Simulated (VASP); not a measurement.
Set up this calculation in VASP 6.6.1, as the native input.

- Task: single point
- Functional: r2SCAN
- Dispersion: rVV10
- Potentials or basis: VASP PAW PBE potentials, release 64 (Mg, P, Pb_d)
- Cutoff: 520 eV
- k mesh: 8 × 8 × 8
- Occupations: fermi-dirac, width 0.03 eV
- Spin: no spin polarisation
- Dipole correction: no
- Further INCAR settings: ALGO = Normal; EDIFF = 1e-06; NBANDS = 28

MgP2Pb2:

```xyz
5
Lattice="-2.9115 2.9115 3.6202 2.9115 -2.9115 3.6202 2.9115 2.9115 -3.6202" Properties=species:S:1:pos:R:3 pbc="T T T"
Mg    0.0000    0.0000    0.0000
P     0.0000    0.0000    4.7134
P     0.0000    0.0000    2.5269
Pb    0.0000    2.9115    1.8101
Pb    2.9115    0.0000    1.8101
```

These files were run (other wordings do the same):

POSCAR

```
MgP2Pb2
1.0
   -2.9115031581      2.9115031581      3.6201558337
    2.9115031581     -2.9115031581      3.6201558337
    2.9115031581      2.9115031581     -3.6201558337
Mg P Pb
1 2 2
Direct
    0.0000000000      0.0000000000      0.0000000000
    0.6509990181      0.6509990181      0.0000000000
    0.3490009819      0.3490009819      0.0000000000
    0.7500000000      0.2500000000      0.5000000000
    0.2500000000      0.7500000000      0.5000000000
```

INCAR.step1

```
ALGO = Normal ; EDIFF = 1E-4
ENCUT = 520 ; GGA = PE
ISMEAR = -1 ; LASPH = T
LCHARG = F ; LREAL = F
LWAVE = T ; NBANDS = 28
NELM = 80 ; PREC = Accurate
SIGMA = 0.03
```

INCAR.step2

```
ALGO = Normal ; BPARAM = 11.95
CPARAM = 0.0093 ; EDIFF = 1E-6
ENCUT = 520 ; ISIF = 2
ISMEAR = -1 ; ISTART = 1
IVDW_NL = 2 ; LASPH = T
LCHARG = T ; LELF = T
LMIXTAU = T ; LREAL = F
LUSE_VDW = T ; LVHAR = T
LWAVE = F ; METAGGA = R2SCAN
NBANDS = 28 ; NELM = 80
PREC = Accurate ; SIGMA = 0.03
```

KPOINTS

```
k-points
0
Gamma
  8 8 8
```

Potentials or basis: VASP PAW PBE potentials, release 64 (Mg, P, Pb_d).

Run with:

```console
$ cat potpaw_PBE.64/Mg/POTCAR potpaw_PBE.64/P/POTCAR potpaw_PBE.64/Pb_d/POTCAR > POTCAR
$ cp INCAR.step1 INCAR
$ mpirun -np 1 vasp_std > vasp.out
$ cp INCAR.step2 INCAR
$ mpirun -np 1 vasp_std > vasp.out
```

Results of the run:

```
Pressure               : 0.0 GPa
Largest force          : 0.049 eV/Å
Band gap on the k mesh : zero (bands 20 and 21 overlap by 1.48 eV)
```

Caveat: the PAW data sets were made with another functional, which shifts forces and pressure a little; spin-orbit coupling is left out, which moves the levels of the heavy elements.

It took 18 min on 1 thread of Intel Xeon 8481C (shared host), peak memory 0.68 GiB.
